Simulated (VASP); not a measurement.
# Rb3NbS3 (P4/mmm) in VASP: single point with PBE

Aim: the single point of Rb3NbS3 with PBE.

All numbers are computed with VASP 6.6.1; they aren't measurements. Logs are shortened: lines on timing, memory, paths and dates and some standing lists are left out, and cuts for length are marked.

## 1. The cell of the first run

It takes space group P4/mmm (No. 123, tetragonal). The conventional cell has a = 4.579 Å, b = 4.579 Å, c = 12.606 Å, α = 90.00°, β = 90.00°, γ = 90.00°. Within 4.2 Å of Rb (site symmetry 4mm) lie 5 S at 3.21 to 3.34 Å. Rb (site symmetry 4/mmm) has 6 S at 3.24 to 4.02 Å within 4.3 Å. Within 3.0 Å of Nb (site symmetry 4/mmm) lie 2 S at 2.28 Å. Within 3.0 Å of S (site symmetry 4mm) lie 1 Nb at 2.28 Å. S (site symmetry 4/mmm) has 6 Rb at 3.21 to 3.24 Å within 4.2 Å.

The cell was generated, and may not be a known phase.

## 2. Single point, PBE

Input file INCAR:

```
SYSTEM = Rb3NbS3
PREC = Accurate
ENCUT = 500
EDIFF = 1E-6
ISMEAR = 0
SIGMA = 0.15
LREAL = .FALSE.
LASPH = .TRUE.
NELM = 120
ALGO = Normal
ISIF = 2
LWAVE = .FALSE.
LCHARG = .TRUE.
GGA = PE
LELF = .TRUE.
LVHAR = .TRUE.
NBANDS = 38
GGA_COMPAT = .FALSE.
```

Input file KPOINTS:

```
Automatic mesh
0
G
  3 3 2
  0 0 0
```

Input file POSCAR:

```
Rb3NbS3
1.0
    4.5793467537      0.0000000000      0.0000000000
    0.0000000000      4.5793467537      0.0000000000
    0.0000000000      0.0000000000     12.6062930918
Rb Nb S
3 1 3
Direct
    0.5000000000      0.5000000000      0.2545565906
    0.5000000000      0.5000000000      0.7454434094
    0.0000000000      0.0000000000      0.0000000000
    0.0000000000      0.0000000000      0.5000000000
    0.0000000000      0.0000000000      0.3191477102
    0.0000000000      0.0000000000      0.6808522898
    0.5000000000      0.5000000000      0.0000000000
```

Potentials or basis: VASP PAW PBE potentials, release 64 (Rb_sv, Nb_sv, S).

Command:

```console
> cat potpaw_PBE.64/Rb_sv/POTCAR potpaw_PBE.64/Nb_sv/POTCAR potpaw_PBE.64/S/POTCAR > POTCAR
> mpirun -np 1 vasp_std > vasp.out
```

OUTCAR:

```text
SYSTEM = Rb3NbS3
   PREC = Accurate
   ENCUT = 500
   EDIFF = 1E-6
   ISMEAR = 0
   LREAL = .FALSE.
   LASPH = .TRUE.
   NELM = 120
   ISIF = 2
   GGA = PE

 ion  position               nearest neighbor table
   1  0.500  0.500  0.255-   7 3.21   5 3.34   5 3.34   5 3.34   5 3.34   3 4.56   3 4.56   3 4.56
                             3 4.56
   2  0.500  0.500  0.745-   7 3.21   6 3.34   6 3.34   6 3.34   6 3.34   3 4.56   3 4.56   3 4.56
                             3 4.56
   3  0.000  0.000  0.000-   7 3.24   7 3.24   7 3.24   7 3.24   5 4.02   6 4.02   2 4.56   2 4.56
                             1 4.56   2 4.56   1 4.56   1 4.56   2 4.56   1 4.56
   4  0.000  0.000  0.500-   5 2.28   6 2.28
   5  0.000  0.000  0.319-   4 2.28   1 3.34   1 3.34   1 3.34   1 3.34   3 4.02
   6  0.000  0.000  0.681-   4 2.28   2 3.34   2 3.34   2 3.34   2 3.34   3 4.02
   7  0.500  0.500  0.000-   1 3.21   2 3.21   3 3.24   3 3.24   3 3.24   3 3.24

  LATTYP: Found a simple tetragonal cell.
 ALAT       =     4.5793467537
 C/A-ratio  =     2.7528583813

  Lattice vectors:

 A1 = (   4.5793467537,   0.0000000000,   0.0000000000)
 A2 = (   0.0000000000,   4.5793467537,   0.0000000000)
 A3 = (   0.0000000000,   0.0000000000,  12.6062930918)

Analysis of symmetry for initial positions (statically):
=====================================================================
 Subroutine PRICEL returns:
 Original cell was already a primitive cell.

 Routine SETGRP: Setting up the symmetry group for a
 simple tetragonal supercell.

 Subroutine GETGRP returns: Found 16 space group operations
 (whereof 16 operations were pure point group operations)
 out of a pool of 16 trial point group operations.

The static configuration has the point symmetry D_4h.

Analysis of symmetry for dynamics (positions and initial velocities):
=====================================================================
 Subroutine PRICEL returns:
 Original cell was already a primitive cell.

 Routine SETGRP: Setting up the symmetry group for a
 simple tetragonal supercell.

 Subroutine GETGRP returns: Found 16 space group operations
 (whereof 16 operations were pure point group operations)
 out of a pool of 16 trial point group operations.

The dynamic configuration has the point symmetry D_4h.

 Subroutine INISYM returns: Found 16 space group operations
 (whereof 16 operations are pure point group operations),
 and found     1 'primitive' translations

----------------------------------------------------------------------------------------

                                     Primitive cell

  volume of cell :     264.3592

  direct lattice vectors                    reciprocal lattice vectors
     4.579346754  0.000000000  0.000000000     0.218371758  0.000000000  0.000000000
     0.000000000  4.579346754  0.000000000     0.000000000  0.218371758  0.000000000
     0.000000000  0.000000000 12.606293092     0.000000000  0.000000000  0.079325460

  length of vectors
     4.579346754  4.579346754 12.606293092     0.218371758  0.218371758  0.079325460

  position of ions in fractional coordinates (direct lattice)
     0.500000000  0.500000000  0.254556591
     0.500000000  0.500000000  0.745443409
     0.000000000  0.000000000  0.000000000
     0.000000000  0.000000000  0.500000000
     0.000000000  0.000000000  0.319147710
     0.000000000  0.000000000  0.680852290
     0.500000000  0.500000000  0.000000000

  ion indices of the primitive-cell ions
   primitive index   ion index
                 1           1
                 2           2
                 3           3
                 4           4
                 5           5
                 6           6
                 7           7

----------------------------------------------------------------------------------------

 KPOINTS: Automatic mesh

Automatic generation of k-mesh.
 Grid dimensions read from file:
 generate k-points for:    3    3    2

 Generating k-lattice:

  Cartesian coordinates                     Fractional coordinates (reciprocal lattice)
     0.072790586  0.000000000  0.000000000     0.333333333  0.000000000  0.000000000
     0.000000000  0.072790586  0.000000000     0.000000000  0.333333333  0.000000000
     0.000000000  0.000000000  0.039662730     0.000000000  0.000000000  0.500000000

  Length of vectors
     0.072790586  0.072790586  0.039662730

  Shift w.r.t. Gamma in fractional coordinates (k-lattice)
     0.000000000  0.000000000  0.000000000

 Subroutine IBZKPT returns following result:
 ===========================================

 Found      6 irreducible k-points:

 Following reciprocal coordinates:
            Coordinates               Weight
  0.000000  0.000000  0.000000      1.000000
  0.333333  0.000000  0.000000      4.000000
  0.333333  0.333333  0.000000      4.000000
  0.000000  0.000000  0.500000      1.000000
  0.333333  0.000000  0.500000      4.000000
  0.333333  0.333333  0.500000      4.000000
   k-points           NKPTS =      6   k-points in BZ     NKDIM =      6   number of bands    NBANDS=     38
   number of dos      NEDOS =    301   number of ions     NIONS =      7
   total plane-waves  NPLWV = 124416
   dimension x,y,z NGX =    36 NGY =   36 NGZ =   96
   dimension x,y,z NGXF=    72 NGYF=   72 NGZF=  192
   ions per type =               3   1   3
   NGX,Y,Z   is equivalent  to a cutoff of  13.07, 13.07, 12.66 a.u.
   NGXF,Y,Z  is equivalent  to a cutoff of  26.14, 26.14, 25.32 a.u.
 SYSTEM =  Rb3NbS3
   PREC   = accura    normal or accurate (medium, high low for compatibility)
   ISTART =      0    job   : 0-new  1-cont  2-samecut
   ICHARG =      2    charge: 1-file 2-atom 10-const
   ISPIN  =      1    spin polarized calculation?
   LNONCOLLINEAR =      F non collinear calculations
   LSORBIT =      F    spin-orbit coupling
   LASPH  =      T    aspherical Exc in radial PAW
   ENCUT  =  500.0 eV  36.75 Ry    6.06 a.u.   8.35  8.35 22.98*2*pi/ulx,y,z
   NELM   =    120;   NELMIN=  2; NELMDL= -5     # of ELM steps
   EDIFF  = 0.1E-05   stopping-criterion for ELM
   LREAL  =      F    real-space projection
   EDIFFG = 0.1E-04   stopping-criterion for IOM
   NSW    =      0    number of steps for IOM
   IBRION =     -1    ionic relax: 0-MD 1-quasi-New 2-CG
   NFREE  =      0    steps in history (QN), initial steepest desc. (CG)
   ISIF   =      2    stress and relaxation
   ISYM   =      2    0-nonsym 1-usesym 2-fastsym
   POTIM  = 0.5000    time-step for ionic-motion
   TEBEG  =    0.0;   TEEND  =   0.0 temperature during run
   PSTRESS=    0.0 pullay stress
   NELECT =      58.0000    total number of electrons
   NUPDOWN=      -1.0000    fix difference up-down
   EMIN   =  10.00;   EMAX   =-10.00  energy-range for DOS
   EFERMI =   0.00;   METHOD = LEGACY
   ISMEAR =     0;   SIGMA  =   0.15  broadening in eV -4-tet -1-fermi 0-gaus
   EFERMI_NEDOS =   21; number of points for ismear=-14 and -15
   IALGO  =     38    algorithm
   IMIX   =      4    mixing-type and parameters
     AMIX     =   0.40;   BMIX     =  1.00
     AMIX_MAG =   1.60;   BMIX_MAG =  1.00
  volume/ion in A,a.u.               =      37.77       254.85
  Fermi-wavevector in a.u.,A,eV,Ry     =   0.987384  1.865885 13.264685  0.974927
  Thomas-Fermi vector in A             =   2.118834
   LORBIT       =      0    0 simple, 1 ext, 2 COOP (PROOUT), +10 PAW based schemes
   GGA     = PE    functional components
   LHFCALC =     F    Hartree Fock is set to
   AEXX    =    0.0000 exact exchange contribution
   IVDW    =     0    specifies the selected vdW correction
   LEPSILON=     F    determine dielectric tensor
   LRPA    =     F    only Hartree local field effects (RPA)
 non-spin polarized calculation
 Gauss-broadening in eV      SIGMA  =   0.15
  energy-cutoff  :      500.00
  volume of cell :      264.36
 maximum number of plane-waves:      6734
 NGX is ok and might be reduce to    36
   NGX = 17   NGY = 17   NGZ = 45

 number of electron      57.9999995 magnetization

 Free energy of the ion-electron system (eV)
  ---------------------------------------------------
  ext. energy  EPLUGINS =         0.00000000
  ---------------------------------------------------
  free energy    TOTEN  =       -28.52256407 eV

  energy without entropy =      -28.45838111  energy(sigma->0) =      -28.49047259

 E-fermi :   0.8587     XC(G=0):  -7.4813

 val. band max:        0.6619003410   @ k =   0.3333   0.3333   0.0000
 cond. band min:       0.9477569556   @ k =   0.3333   0.0000   0.5000
 fundamental gap:      0.2858566146
 Fermi energy:         0.8586576557

 k-point     1 :       0.0000    0.0000    0.0000
  band No.  band energies     occupation
      1     -55.0636      2.00000
      2     -31.1655      2.00000
      3     -31.0982      2.00000
      4     -31.0982      2.00000
      5     -25.5132      2.00000
      6     -25.5129      2.00000
[... 30 lines left out ...]
     37       4.9536      0.00000
     38       6.1168      0.00000

 k-point     2 :       0.3333    0.0000    0.0000
  band No.  band energies     occupation
      1     -55.0635      2.00000
      2     -31.1652      2.00000
      3     -31.1011      2.00000
      4     -31.0980      2.00000
      5     -25.5084      2.00000
      6     -25.5082      2.00000
[... 30 lines left out ...]
     37       5.9461      0.00000
     38       5.9558      0.00000

 k-point     3 :       0.3333    0.3333    0.0000
  band No.  band energies     occupation
      1     -55.0634      2.00000
      2     -31.1650      2.00000
      3     -31.1009      2.00000
      4     -31.1009      2.00000
      5     -25.5040      2.00000
      6     -25.5038      2.00000
[... 30 lines left out ...]
     37       5.4712      0.00000
     38       5.5939      0.00000

 k-point     4 :       0.0000    0.0000    0.5000
  band No.  band energies     occupation
      1     -55.0636      2.00000
      2     -31.1655      2.00000
      3     -31.0982      2.00000
      4     -31.0982      2.00000
      5     -25.5131      2.00000
      6     -25.5130      2.00000
[... 30 lines left out ...]
     37       5.1450      0.00000
     38       5.6970      0.00000

 k-point     5 :       0.3333    0.0000    0.5000
  band No.  band energies     occupation
      1     -55.0635      2.00000
      2     -31.1652      2.00000
      3     -31.1011      2.00000
      4     -31.0980      2.00000
      5     -25.5083      2.00000
      6     -25.5082      2.00000
[... 30 lines left out ...]
     37       5.9112      0.00000
     38       5.9352      0.00000

 k-point     6 :       0.3333    0.3333    0.5000
  band No.  band energies     occupation
      1     -55.0634      2.00000
      2     -31.1650      2.00000
      3     -31.1009      2.00000
      4     -31.1009      2.00000
      5     -25.5039      2.00000
      6     -25.5038      2.00000
[... 30 lines left out ...]
     37       5.6906      0.00000
     38       5.7170      0.00000

------------------------ aborting loop because EDIFF is reached ----------------------------------------

  FORCE on cell =-STRESS in cart. coord.  units (eV):
  Direction    XX          YY          ZZ          XY          YZ          ZX
  --------------------------------------------------------------------------------------
  -------------------------------------------------------------------------------------
  Total        0.1026949      0.1026949      0.4330954      0.0000000     -0.0000000      0.0000000
  in kB        0.6223935      0.6223935      2.6248207      0.0000000     -0.0000000      0.0000000
  external PRESSURE =       1.2898692 kB  Pullay stress =       0.0000000 kB

 VOLUME and BASIS-vectors are now :
 -----------------------------------------------------------------------------
  energy-cutoff  :      500.00
  volume of cell :      264.36
      direct lattice vectors                 reciprocal lattice vectors
     4.579346754  0.000000000  0.000000000     0.218371758  0.000000000  0.000000000
     0.000000000  4.579346754  0.000000000     0.000000000  0.218371758  0.000000000
     0.000000000  0.000000000 12.606293092     0.000000000  0.000000000  0.079325460

 POSITION                                       TOTAL-FORCE (eV/Angst)
 -----------------------------------------------------------------------------------
      2.28967      2.28967      3.20901        -0.000000     -0.000000     -0.005069
      2.28967      2.28967      9.39728         0.000000     -0.000000      0.005069
      0.00000      0.00000      0.00000         0.000000      0.000000      0.000000
      0.00000      0.00000      6.30315         0.000000      0.000000      0.000000
      0.00000      0.00000      4.02327         0.000000      0.000000      0.083699
      0.00000      0.00000      8.58302         0.000000      0.000000     -0.083699
      2.28967      2.28967      0.00000         0.000000      0.000000      0.000000
 -----------------------------------------------------------------------------------
    total drift:                                0.000000      0.000000      0.000000

  FREE ENERGIE OF THE ION-ELECTRON SYSTEM (eV)
  ---------------------------------------------------
  free  energy   TOTEN  =       -28.5225640746 eV

  energy  without entropy=      -28.4583811104  energy(sigma->0) =      -28.49047259
```

It took 2 min on 1 thread of Intel Xeon 8481C, shared host; peak memory 0.36 GiB.

Results:

```yaml
Free_energy: -28.5226 eV
Pressure: 0.1 GPa
Largest_force: 0.084 eV/Å
Band_gap_on_the_k_mesh: zero (bands 29 and 30 overlap by 0.06 eV)
```

Forces on the atoms (eV/Å):
```
Rb   0.000  0.000 -0.005
Rb   0.000  0.000  0.005
Rb   0.000  0.000  0.000
Nb   0.000  0.000  0.000
S    0.000  0.000  0.084
S    0.000  0.000 -0.084
S    0.000  0.000  0.000
```

Stress tensor (GPa, compression positive):
```
0.06 0.00 0.00
0.00 0.06 0.00
0.00 0.00 0.26
```

Levels at points of the mesh, in eV from the Fermi level:
```csv
k point,band 27,band 28,band 29,band 30,band 31,band 32
"(0.00, 0.00, 0.00)",-0.49,-0.45,0.15,0.15,0.29,1.47
"(0.00, 0.00, 0.50)",-0.46,-0.45,0.15,0.15,0.29,1.47
```

Caveat: the k points lie up to 0.46 Å⁻¹ apart.

The gap in the log of VASP goes by the Fermi energy; the results here count the filled bands.